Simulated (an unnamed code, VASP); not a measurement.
# LiW3N3: VASP beside the unnamed code

```
Li W N
1.0
     4.17470    0.00000    0.00000
     0.00000    4.17470    0.00000
     0.00000    0.00000    4.17470
Li W N
1 3 3
Direct
  0.00000 0.00000 0.00000
  0.00000 0.50000 0.50000
  0.50000 0.00000 0.50000
  0.50000 0.50000 0.00000
  0.50000 0.00000 0.00000
  0.00000 0.50000 0.00000
  0.00000 0.00000 0.50000
```

Alike in both runs: task relaxation of cell and atoms; functional PBE; k mesh 10 × 10 × 10; occupations gaussian, width 0.1 eV; no spin polarisation.

|  | VASP | unnamed code |
| --- | --- | --- |
| version | VASP 6.6.1 | unnamed code |
| potentials or method | VASP PAW PBE potentials, release 64 (Li_sv, W_sv, N) | scalar-relativistic, plane waves, PAW |
| plane-wave cutoff (eV) | 600 | 420 |
| valence electrons in the cell | 60 | 60 |

```csv
,VASP,unnamed code,unnamed code less VASP
"gap on the k mesh at the Fermi level, each at its own relaxed structure (eV)",none,none,-
relaxed volume (Å³/atom),10.41,10.38,-0.027
relaxed length of the cell vector where the two differ most in proportion (Å),4.176,4.173,-0.0036
```

A gap of «none» marks a metal or a gap that the smearing closes.

Neither program's run includes spin-orbit coupling. Noted on VASP's run: the cutoff is under 1.25 times that of the potentials, so the pressure is a little rough.

Time and hardware:

|  | VASP | unnamed code |
| --- | --- | --- |
| wall time | not given | 30 s |
| run on | 1 core | 1 thread |
| processor | AMD EPYC 9R45 (Zen 5) | Arm Neoverse V2 |
| launch command | `mpirun -np 1 vasp_std > vasp.out` | `dft run input.yaml --threads 1 --pin off --max-ram 2048MiB --backend cpu --events-out ev --progress --plain --runs-dir out` |

Each run was timed once on a host shared with other jobs, which can slow it. The unnamed code's time covers its whole relaxation, of 4 steps. The unnamed code was a development build. These times show the scale of the cost.
